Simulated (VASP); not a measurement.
# Cr (Im-3m) in VASP: further runs, part 2 of 2

VASP 6.6.1. Earlier steps stand in the parts before.

## Step 3: Single point, PBE, collinear spin, antiferromagnetic start

The input, INCAR:

```
SYSTEM = Cr
PREC = Accurate
ENCUT = 520
EDIFF = 1E-6
ISMEAR = -1
SIGMA = 0.05
LREAL = .FALSE.
LASPH = .TRUE.
NELM = 150
ALGO = Normal
ISIF = 2
LWAVE = .FALSE.
LCHARG = .FALSE.
ISPIN = 2
MAGMOM = -3 3
LORBIT = 11
LMAXMIX = 4
GGA = PE
NBANDS = 23
```

The input, KPOINTS:

```
Automatic mesh
0
G
  11 11 11
  0 0 0
```

The input, POSCAR:

```
Cr
1.0
    2.9688993551      0.0000000000      0.0000000000
    0.0000000000      2.9688993551      0.0000000000
    0.0000000000      0.0000000000      2.9688993551
Cr
2
Direct
    0.0000000000      0.0000000000      0.0000000000
    0.5000000000      0.5000000000      0.5000000000
```

Potentials or basis: VASP PAW PBE potentials, release 64 (Cr_pv).

Started as:

```
> cat potpaw_PBE.64/Cr_pv/POTCAR > POTCAR
> mpirun -np 1 vasp_std > vasp.out
```

OUTCAR:

```text
SYSTEM = Cr
   PREC = Accurate
   ENCUT = 520
   EDIFF = 1E-6
   ISMEAR = -1
   LREAL = .FALSE.
   LASPH = .TRUE.
   NELM = 150
   ISIF = 2
   ISPIN = 2
   LORBIT = 11
   GGA = PE

 ion  position               nearest neighbor table
   1  0.000  0.000  0.000-   2 2.57   2 2.57   2 2.57   2 2.57   2 2.57   2 2.57   2 2.57   2 2.57

   2  0.500  0.500  0.500-   1 2.57   1 2.57   1 2.57   1 2.57   1 2.57   1 2.57   1 2.57   1 2.57

  LATTYP: Found a simple cubic cell.
 ALAT       =     2.9688993551

  Lattice vectors:

 A1 = (   2.9688993551,   0.0000000000,   0.0000000000)
 A2 = (   0.0000000000,   2.9688993551,   0.0000000000)
 A3 = (   0.0000000000,   0.0000000000,   2.9688993551)

Analysis of symmetry for initial positions (statically):
=====================================================================
 Subroutine PRICEL returns following result:

  LATTYP: Found a body centered cubic cell.
 ALAT       =     2.9688993551
[... 12 lines left out ...]
 Subroutine GETGRP returns: Found 48 space group operations
 (whereof 48 operations were pure point group operations)
 out of a pool of 48 trial point group operations.

The static configuration has the point symmetry O_h .

Analysis of symmetry for dynamics (positions and initial velocities):
=====================================================================
 Subroutine PRICEL returns following result:

  LATTYP: Found a body centered cubic cell.
 ALAT       =     2.9688993551
[... 12 lines left out ...]
 Subroutine GETGRP returns: Found 48 space group operations
 (whereof 48 operations were pure point group operations)
 out of a pool of 48 trial point group operations.

The dynamic configuration has the point symmetry O_h .

Analysis of structural, dynamic, and magnetic symmetry:
=====================================================================
 Subroutine PRICEL returns following result:

  LATTYP: Found a body centered cubic cell.
 ALAT       =     2.9688993551
[... 12 lines left out ...]
 Subroutine GETGRP returns: Found 48 space group operations
 (whereof 48 operations were pure point group operations)
 out of a pool of 48 trial point group operations.

[... 144 lines left out ...]
  free energy    TOTEN  =       -18.93938612 eV

  energy without entropy =      -18.93499664  energy(sigma->0) =      -18.93719138

 E-fermi :   9.3574     XC(G=0): -12.9184

 val. band max:        9.3366928872   @ k =   0.4545   0.4545   0.0909
 cond. band min:       9.4234423576   @ k =   0.3636   0.0909   0.0000
 fundamental gap:      0.0867494704
 Fermi energy:         9.3574464588

 spin component 1

 k-point     1 :       0.0000    0.0000    0.0000
  band No.  band energies     occupation
      1     -34.4331      1.00000
      2     -34.4331      1.00000
      3     -34.4331      1.00000
      4     -32.5801      1.00000
      5     -32.5801      1.00000
      6     -32.5801      1.00000
[... 613 lines left out ...]
     22      20.8860      0.00000
     23      26.4889      0.00000

 [... further k-points ...]

 spin component 2

 k-point     1 :       0.0000    0.0000    0.0000
  band No.  band energies     occupation
      1     -34.4331      1.00000
      2     -34.4331      1.00000
      3     -34.4331      1.00000
      4     -32.5801      1.00000
      5     -32.5801      1.00000
      6     -32.5801      1.00000
[... 613 lines left out ...]
     22      20.8860      0.00000
     23      26.4889      0.00000

 [... further k-points ...]

------------------------ aborting loop because EDIFF is reached ----------------------------------------

  FORCE on cell =-STRESS in cart. coord.  units (eV):
  Direction    XX          YY          ZZ          XY          YZ          ZX
  --------------------------------------------------------------------------------------
  -------------------------------------------------------------------------------------
  Total       -2.1833840     -2.1833840     -2.1833840      0.0000000      0.0000000      0.0000000
  in kB     -133.6762594   -133.6762594   -133.6762594      0.0000000      0.0000000      0.0000000
  external PRESSURE =    -133.6762594 kB  Pullay stress =       0.0000000 kB

 VOLUME and BASIS-vectors are now :
 -----------------------------------------------------------------------------
  energy-cutoff  :      520.00
  volume of cell :       26.17
      direct lattice vectors                 reciprocal lattice vectors
     2.968899355  0.000000000  0.000000000     0.336825160  0.000000000  0.000000000
     0.000000000  2.968899355  0.000000000     0.000000000  0.336825160  0.000000000
     0.000000000  0.000000000  2.968899355     0.000000000  0.000000000  0.336825160

 POSITION                                       TOTAL-FORCE (eV/Angst)
 -----------------------------------------------------------------------------------
      0.00000      0.00000      0.00000        -0.000000     -0.000000     -0.000000
      1.48445      1.48445      1.48445         0.000000      0.000000      0.000000
 -----------------------------------------------------------------------------------
    total drift:                                0.000000      0.000000     -0.000000

  FREE ENERGIE OF THE ION-ELECTRON SYSTEM (eV)
  ---------------------------------------------------
  free  energy   TOTEN  =       -18.9393861164 eV

  energy  without entropy=      -18.9349966448  energy(sigma->0) =      -18.93719138

 total charge

# of ion       s       p       d       tot
------------------------------------------
    1        0.396   6.330   4.097  10.823
    2        0.396   6.330   4.097  10.823
--------------------------------------------------
tot          0.792  12.660   8.194  21.646

 magnetization (x)

# of ion       s       p       d       tot
------------------------------------------
    1       -0.023  -0.017  -1.761  -1.801
    2        0.023   0.017   1.761   1.801
--------------------------------------------------
tot         -0.000   0.000   0.000  -0.000
```

OSZICAR:

```text
N       E                     dE             d eps       ncg     rms          rms(c)
DAV:   1     0.245437957136E+03    0.24544E+03   -0.13275E+04  5152   0.125E+03
DAV:   2    -0.133115811689E+02   -0.25875E+03   -0.24934E+03  5264   0.377E+02
DAV:   3    -0.213079119170E+02   -0.79963E+01   -0.79470E+01  6300   0.788E+01
DAV:   4    -0.213822868442E+02   -0.74375E-01   -0.74287E-01  5949   0.754E+00
DAV:   5    -0.213833686949E+02   -0.10819E-02   -0.10812E-02  5590   0.874E-01    0.187E+01
DAV:   6    -0.187482743634E+02    0.26351E+01   -0.89932E+00  5390   0.351E+01    0.785E+00
DAV:   7    -0.189342781187E+02   -0.18600E+00   -0.58629E-01  5586   0.720E+00    0.394E+00
DAV:   8    -0.189442874789E+02   -0.10009E-01   -0.25978E-02  5873   0.141E+00    0.913E-01
DAV:   9    -0.189383794284E+02    0.59081E-02   -0.25114E-02  5796   0.864E-01    0.416E-01
DAV:  10    -0.189392124785E+02   -0.83305E-03   -0.40571E-03  5978   0.427E-01    0.130E-01
DAV:  11    -0.189393353576E+02   -0.12288E-03   -0.52595E-04  5586   0.140E-01    0.767E-02
DAV:  12    -0.189393814300E+02   -0.46072E-04   -0.72378E-04  6225   0.126E-01    0.298E-02
DAV:  13    -0.189393837326E+02   -0.23027E-05   -0.25267E-05  5810   0.321E-02    0.829E-03
DAV:  14    -0.189393852386E+02   -0.15060E-05   -0.88490E-07  3227   0.918E-03    0.286E-03
DAV:  15    -0.189393861164E+02   -0.87775E-06   -0.27600E-07  2884   0.294E-03
   1 F= -.18939386E+02 E0= -.18937191E+02  d E =-.438947E-02  mag=     0.0000
```

Wall time 57 s (1 thread of Intel Xeon 8259CL, shared host); peak memory 0.18 GiB.

What came out:

```
Free energy                                           : -18.9394 eV
Pressure                                              : -13.4 GPa
Band gap on the k mesh                                : zero (filled and empty bands overlap)
Net moment                                            : 0.00 μB per cell
Site moments                                          : Cr -1.80, +1.80 μB
Valence electrons inside the program's atomic spheres : Cr 10.82
```

Caveat: the cell stands under tension; an empty level that is flat over the whole mesh marks a ghost state of the potentials, not a band.

## Step 4: Single point, PBE, collinear spin, antiferromagnetic start (13.74 Å³/atom)

This run uses another cell than the first one, of 13.74 Å³/atom.

The input, INCAR:

```
SYSTEM = Cr
  PREC = Accurate
  ENCUT = 520
  EDIFF = 1E-6
  ISMEAR = -1
  SIGMA = 0.05
  LREAL = .False.
  LASPH = .True.
  NELM = 150
  ALGO = Normal
  ISIF = 2
  LWAVE = .False.
  LCHARG = .True.
  ISPIN = 2
  MAGMOM = -3 3
  LORBIT = 11
  LMAXMIX = 4
  GGA = PE
  LELF = .True.
  LVHAR = .True.
  NBANDS = 23
```

The input, KPOINTS:

```
regular mesh
0
Gamma
  11 11 11
  0 0 0
```

The input, POSCAR:

```
Cr
1.0
    3.0175784883      0.0000000000      0.0000000000
    0.0000000000      3.0175784883      0.0000000000
    0.0000000000      0.0000000000      3.0175784883
Cr
2
Direct
    0.0000000000      0.0000000000      0.0000000000
    0.5000000000      0.5000000000      0.5000000000
```

Started as:

```
> cat potpaw_PBE.64/Cr_pv/POTCAR > POTCAR
> mpirun -np 1 vasp_std > vasp.out
```

It took 82 s on 1 thread of Intel Xeon 8259CL, shared host; peak memory 0.18 GiB.

The run converged. Its results:

- Free energy: -18.8173 eV
- Pressure: -16.3 GPa
- Band gap on the k mesh: zero (filled and empty bands overlap)
- Net moment: 0.00 μB per cell
- Site moments: Cr -2.10, +2.10 μB
- Valence electrons inside the program's atomic spheres: Cr 10.75

Levels at points of the mesh, in eV from the Fermi level:
Spin up:
```tsv
k point	band 8	band 9	band 10	band 11	band 12	band 13	band 14	band 15	band 16	band 17
(0.00, 0.00, 0.00)	-3.44	-3.44	-0.93	-0.93	-0.93	1.21	1.21	2.48	2.48	2.48
```
Spin down:
| k point | band 9 | band 10 | band 11 | band 12 | band 13 | band 14 | band 15 | band 16 |
| --- | --- | --- | --- | --- | --- | --- | --- | --- |
| (0.00, 0.00, 0.00) | -3.44 | -0.93 | -0.93 | -0.93 | 1.21 | 1.21 | 2.48 | 2.48 |

Caveat: the cell stands under tension; an empty level that is flat over the whole mesh marks a ghost state of the potentials, not a band.

## Step 5: Single point, PBE, collinear spin, antiferromagnetic start (14.39 Å³/atom)

This run uses another cell than the first one, of 14.39 Å³/atom.

The input, INCAR:

```
SYSTEM = Cr
PREC = Accurate ; ENCUT = 520
EDIFF = 1E-6 ; ISMEAR = -1
SIGMA = 0.05 ; LREAL = .FALSE.
LASPH = .TRUE. ; NELM = 150
ALGO = Normal ; ISIF = 2
LWAVE = .FALSE. ; LCHARG = .FALSE.
ISPIN = 2 ; MAGMOM = -3 3
LORBIT = 11 ; LMAXMIX = 4
GGA = PE ; NBANDS = 23
```

The input, KPOINTS:

```
regular mesh
0
G
  11 11 11
  0 0 0
```

The input, POSCAR:

```
Cr
1.0
    3.0647357691      0.0000000000      0.0000000000
    0.0000000000      3.0647357691      0.0000000000
    0.0000000000      0.0000000000      3.0647357691
Cr
2
Direct
    0.0000000000      0.0000000000      0.0000000000
    0.5000000000      0.5000000000      0.5000000000
```

Potentials or basis: VASP PAW PBE potentials, release 64 (Cr_pv).

Started as:

```
> cat potpaw_PBE.64/Cr_pv/POTCAR > POTCAR
> mpirun -np 1 vasp_std > vasp.out
```

OUTCAR:

```text
SYSTEM = Cr
   PREC = Accurate
   ENCUT = 520
   EDIFF = 1E-6
   ISMEAR = -1
   LREAL = .FALSE.
   LASPH = .TRUE.
   NELM = 150
   ISIF = 2
   ISPIN = 2
   LORBIT = 11
   GGA = PE

 ion  position               nearest neighbor table
   1  0.000  0.000  0.000-   2 2.65   2 2.65   2 2.65   2 2.65   2 2.65   2 2.65   2 2.65   2 2.65

   2  0.500  0.500  0.500-   1 2.65   1 2.65   1 2.65   1 2.65   1 2.65   1 2.65   1 2.65   1 2.65

  LATTYP: Found a simple cubic cell.
 ALAT       =     3.0647357691

  Lattice vectors:

 A1 = (   3.0647357691,   0.0000000000,   0.0000000000)
 A2 = (   0.0000000000,   3.0647357691,   0.0000000000)
 A3 = (   0.0000000000,   0.0000000000,   3.0647357691)

Analysis of symmetry for initial positions (statically):
=====================================================================
 Subroutine PRICEL returns following result:

  LATTYP: Found a body centered cubic cell.
 ALAT       =     3.0647357691
[... 12 lines left out ...]
 Subroutine GETGRP returns: Found 48 space group operations
 (whereof 48 operations were pure point group operations)
[... 842 lines left out ...]
      6     -33.3070      1.00000
[... 613 lines left out ...]
     22      18.8307      0.00000
     23      24.2809      0.00000

 [... further k-points ...]

------------------------ aborting loop because EDIFF is reached ----------------------------------------

  FORCE on cell =-STRESS in cart. coord.  units (eV):
  Direction    XX          YY          ZZ          XY          YZ          ZX
  --------------------------------------------------------------------------------------
  -------------------------------------------------------------------------------------
  Total       -3.2722197     -3.2722197     -3.2722197     -0.0000000     -0.0000000      0.0000000
  in kB     -182.1268316   -182.1268316   -182.1268316     -0.0000000     -0.0000000      0.0000000
  external PRESSURE =    -182.1268316 kB  Pullay stress =       0.0000000 kB

 VOLUME and BASIS-vectors are now :
 -----------------------------------------------------------------------------
  energy-cutoff  :      520.00
  volume of cell :       28.79
      direct lattice vectors                 reciprocal lattice vectors
     3.064735769  0.000000000  0.000000000     0.326292403  0.000000000  0.000000000
     0.000000000  3.064735769  0.000000000     0.000000000  0.326292403  0.000000000
     0.000000000  0.000000000  3.064735769     0.000000000  0.000000000  0.326292403

 POSITION                                       TOTAL-FORCE (eV/Angst)
 -----------------------------------------------------------------------------------
      0.00000      0.00000      0.00000        -0.000000      0.000000     -0.000000
      1.53237      1.53237      1.53237         0.000000     -0.000000      0.000000
 -----------------------------------------------------------------------------------
    total drift:                                0.000000      0.000000     -0.000000

  FREE ENERGIE OF THE ION-ELECTRON SYSTEM (eV)
  ---------------------------------------------------
  free  energy   TOTEN  =       -18.6760080701 eV

  energy  without entropy=      -18.6725138865  energy(sigma->0) =      -18.67426098

 total charge

# of ion       s       p       d       tot
------------------------------------------
    1        0.365   6.282   4.035  10.683
    2        0.365   6.282   4.035  10.683
--------------------------------------------------
tot          0.731  12.564   8.071  21.366

 magnetization (x)

# of ion       s       p       d       tot
------------------------------------------
    1       -0.032  -0.023  -2.296  -2.351
    2        0.032   0.023   2.296   2.351
--------------------------------------------------
tot          0.000   0.000   0.000   0.000
```

OSZICAR:

```text
N       E                     dE             d eps       ncg     rms          rms(c)
DAV:   1     0.247145993557E+03    0.24715E+03   -0.13392E+04  5152   0.123E+03
DAV:   2    -0.131683263717E+02   -0.26031E+03   -0.25116E+03  5271   0.375E+02
DAV:   3    -0.211607326745E+02   -0.79924E+01   -0.79419E+01  6188   0.783E+01
DAV:   4    -0.212384557673E+02   -0.77723E-01   -0.77611E-01  6154   0.757E+00
DAV:   5    -0.212397210090E+02   -0.12652E-02   -0.12641E-02  5691   0.933E-01    0.172E+01
DAV:   6    -0.184204869965E+02    0.28192E+01   -0.10410E+01  5376   0.358E+01    0.827E+00
DAV:   7    -0.186416947437E+02   -0.22121E+00   -0.70889E-01  5537   0.781E+00    0.341E+00
DAV:   8    -0.186664105910E+02   -0.24716E-01   -0.67492E-02  5705   0.164E+00    0.114E+00
DAV:   9    -0.186748863915E+02   -0.84758E-02   -0.12407E-01  6234   0.161E+00    0.466E-01
DAV:  10    -0.186759567958E+02   -0.10704E-02   -0.84723E-03  5852   0.577E-01    0.175E-01
DAV:  11    -0.186760028715E+02   -0.46076E-04   -0.44355E-04  5509   0.188E-01    0.819E-02
DAV:  12    -0.186760076817E+02   -0.48101E-05   -0.52555E-05  5775   0.720E-02    0.172E-02
DAV:  13    -0.186760089244E+02   -0.12428E-05   -0.36856E-06  5859   0.136E-02    0.561E-03
DAV:  14    -0.186760080701E+02    0.85438E-06   -0.19697E-07  2828   0.404E-03
   1 F= -.18676008E+02 E0= -.18674261E+02  d E =-.349418E-02  mag=    -0.0000
```

stdout:

```text
POSCAR found type information on POSCAR Cr
 POSCAR found :  1 types and       2 ions
 scaLAPACK will be used
 LDA part: xc-table for (Slater+PW92), standard interpolation
 POSCAR, INCAR and KPOINTS ok, starting setup
 FFT: planning ... GRIDC
 FFT: planning ... GRID_SOFT
 FFT: planning ... GRID
 WAVECAR not read
 entering main loop
```

It took 66 s on 1 thread of Intel Xeon 8259CL, shared host; peak memory 0.18 GiB.

Results:

```
Free energy                                           : -18.6760 eV
Pressure                                              : -18.2 GPa
Band gap on the k mesh                                : zero (filled and empty bands overlap)
Net moment                                            : 0.00 μB per cell
Site moments                                          : Cr -2.35, +2.35 μB
Valence electrons inside the program's atomic spheres : Cr 10.68
```

Caveat: the cell stands under tension; an empty level that is flat over the whole mesh marks a ghost state of the potentials, not a band.

## Step 6: Single point, PBE, collinear spin, antiferromagnetic start (15.44 Å³/atom)

This run uses another cell than the first one, of 15.44 Å³/atom.

The input, INCAR:

```
SYSTEM = Cr
PREC = Accurate
ENCUT = 520
EDIFF = 1E-7
ISMEAR = -1
SIGMA = 0.05
LREAL = .FALSE.
LASPH = .TRUE.
NELM = 150
ALGO = Normal
ISIF = 2
LWAVE = .FALSE.
LCHARG = .TRUE.
ISPIN = 2
MAGMOM = -3 3
LORBIT = 11
LMAXMIX = 4
GGA = PE
LELF = .TRUE.
LVHAR = .TRUE.
NBANDS = 23
```

KPOINTS is that of step 5.

The input, POSCAR:

```
Cr
1.0
    3.1373006862      0.0000000000      0.0000000000
    0.0000000000      3.1373006862      0.0000000000
    0.0000000000      0.0000000000      3.1373006862
Cr
2
Direct
    0.0000000000      0.0000000000      0.0000000000
    0.5000000000      0.5000000000      0.5000000000
```

Potentials or basis: VASP PAW PBE potentials, release 64 (Cr_pv).

Started as:

```
> cat potpaw_PBE.64/Cr_pv/POTCAR > POTCAR
> mpirun -np 1 vasp_std > vasp.out
```

Run time: 72 s. Hardware: 1 thread of Intel Xeon 8259CL, shared host; peak memory 0.18 GiB.

The run converged. Its results:

```yaml
Free_energy: -18.4271 eV
Pressure: -19.8 GPa
Net_moment: 0.00 μB per cell
Site_moments: Cr -2.68, +2.68 μB
Valence_electrons_inside_the_program's_atomic_spheres: Cr 10.60
```

Levels at points of the mesh, in eV from the Fermi level:
Spin up:
| k point | band 10 | band 11 | band 12 | band 13 | band 14 | band 15 |
| --- | --- | --- | --- | --- | --- | --- |
| (0.00, 0.00, 0.00) | -1.06 | -1.06 | -1.06 | 1.20 | 1.20 | 2.44 |
Spin down:
```csv
k point,band 10,band 11,band 12,band 13,band 14,band 15
"(0.00, 0.00, 0.00)",-1.06,-1.06,-1.06,1.20,1.20,2.44
```

Caveat: the cell stands under tension; an empty level that is flat over the whole mesh marks a ghost state of the potentials, not a band.

## Step 7: Summary

```csv
cell,gap on the mesh (eV),pressure (GPa),moment (μB)
"a = 2.969 Å, 2 atoms",none,-13.4,0.00
"a = 3.018 Å, 2 atoms",none,-16.3,0.00
"a = 3.065 Å, 2 atoms",none,-18.2,0.00
"a = 3.137 Å, 2 atoms",-,-19.8,0.00
```

Alike in all rows: task single point; level PBE; potentials or basis VASP PAW PBE potentials, release 64 (Cr_pv); spin collinear, antiferromagnetic start; k mesh 11 × 11 × 11; cutoff (eV) 520; smearing fermi-dirac 0.05 eV.

Caveats: the cell stands under tension; an empty level that is flat over the whole mesh marks a ghost state of the potentials, not a band.

Absolute energies hang on the potentials; compare differences alone.
